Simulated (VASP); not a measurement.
Set up this calculation in VASP 6.6.1, as the native input.

```
Task                   : single point
Functional             : PBE
Potentials or basis    : VASP PAW PBE potentials, release 64 (C, H)
Cutoff                 : 520 eV
k mesh                 : 12 × 12 × 1
Occupations            : gaussian, width 0.03 eV
Spin                   : no spin polarisation
Dipole correction      : yes
Further INCAR settings : ALGO = Normal; EDIFF = 1e-06; NBANDS = 33; NELMDL = -8
```

The structure of HC5 lies in POSCAR:

```
HC5
1.0
    2.5254914033      0.0000000000      0.0000000000
   -1.2627457518      2.1871397770      0.0000000000
    0.0000000000      0.0000000000     25.0437246968
C H
10 2
Direct
    1.0000000000      0.0000000000      0.3250315238
    0.6666670000      0.3333330000      0.3456184069
    0.6666670000      0.3333330000      0.4073710441
    0.3333330000      0.6666670000      0.4279539212
    0.3333330000      0.6666670000      0.4897105645
    0.0000000000      0.0000000000      0.5102934415
    0.0000000000      0.0000000000      0.5720460788
    0.6666670000      0.3333330000      0.5926329619
    0.6666670000      0.3333330000      0.6543855991
    0.3333330000      0.6666670000      0.6749684762
    0.3333330000      0.6666670000      0.7204888616
    1.0000000000      0.0000000000      0.2795111384
```

One way to write it, as run:

INCAR

```
  PREC = Accurate
  ENCUT = 520
  EDIFF = 1E-6
  ISMEAR = 0
  SIGMA = 0.03
  LREAL = False
  LASPH = True
  NELM = 120
  ALGO = Normal
  ISIF = 2
  LWAVE = False
  LCHARG = True
  LDIPOL = True
  IDIPOL = 3
  DIPOL = 0.5 0.5 0.500
  GGA = PE
  LELF = True
  LVHAR = True
  LVACPOTAV = True
  NBANDS = 33
  GGA_COMPAT = False
  NELMDL = -8
```

KPOINTS

```
regular mesh
0
Gamma
  12 12 1
```

Potentials or basis: VASP PAW PBE potentials, release 64 (C, H).

The run is started by

```console
$ cat potpaw_PBE.64/C/POTCAR potpaw_PBE.64/H/POTCAR > POTCAR
$ mpirun -np 1 vasp_std > vasp.out
```

Results of the run:

The largest force is 1.007 eV/Å and the band gap on the k mesh is 2.69 eV.

It took 3.9 min on 1 thread of Intel Xeon 8481C, with other jobs on the host, peak memory 0.28 GiB.
